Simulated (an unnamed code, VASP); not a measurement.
## One calculation of MoPd, two programs

INCAR

```
PREC = Accurate
ENCUT = 520
EDIFF = 1E-7
ISMEAR = -1
SIGMA = 0.15
LREAL = False
LASPH = True
NELM = 60
ALGO = Normal
ISIF = 2
LWAVE = False
LCHARG = False
GGA = CA
NBANDS = 19
```

KPOINTS

```
regular mesh
0
Gamma
  8 8 4
```

File POSCAR:

```
MoPd
1.0
    2.7939000000      0.0000000000      0.0000000000
   -1.3969500000      2.4195800000      0.0000000000
    0.0000000000      0.0000000000      4.5663700000
Mo Pd
1 1
Direct
    0.6612803869      0.3289700000      0.5247000000
    0.3378300000      0.6529100000      0.0016800000
```

Input for the unnamed code:

```yaml
crystal:
  lattice:
    - [2.7939, 0.0, 0.0]
    - [-1.39695, 2.41958, 0.0]
    - [0.0, 0.0, 4.56637]
  atoms:
    - { symbol: Mo, position: [0.6612803869143492, 0.32897, 0.5247] }
    - { symbol: Pd, position: [0.33783, 0.65291, 0.00168] }
basis:
  ecutwfc: 540.0
  xc_grid: 2
kpoints:
  mp_grid:
    grid: [8, 8, 4]
hamiltonian:
  xc: lda
scf:
  convergence:
    dr2_threshold: 1.0e-09
  occupations:
    method: fermi_dirac
    width: 0.15
output:
  forces: true
  stress: true
```

Alike in both runs: task single point; functional LDA; k mesh 8 × 8 × 4; occupations fermi-dirac, width 0.15 eV; no spin polarisation.

|  | VASP | unnamed code |
| --- | --- | --- |
| version | VASP 6.6.1 | unnamed code |
| potentials or method | VASP PAW LDA potentials, release 64 (Mo_sv, Pd), cutoff 520 eV | plane waves, PAW |
| valence electrons in the cell | 24 | 32 |

The unnamed code gave:

* pressure (GPa): -13.5
* traceless stress, the component that is largest in VASP (GPa): 2.89
* rms of the force components (eV/Å): 0.410

Q: Which values does VASP return?

A: Pressure (GPa): -12.9; traceless stress, the component that is largest in VASP (GPa): 2.98; rms of the force components (eV/Å): 0.417.

LDA's correlation is that of Perdew and Zunger in VASP and of Perdew and Wang (1992) in the unnamed code. Atom by atom the forces differ by 0.008 eV/Å (rms over components). VASP's potentials hold 24 valence electrons a cell and the unnamed code's 32, so a difference there can come from the potentials and not from the codes. The unnamed code's warnings: stress scf threshold loose.
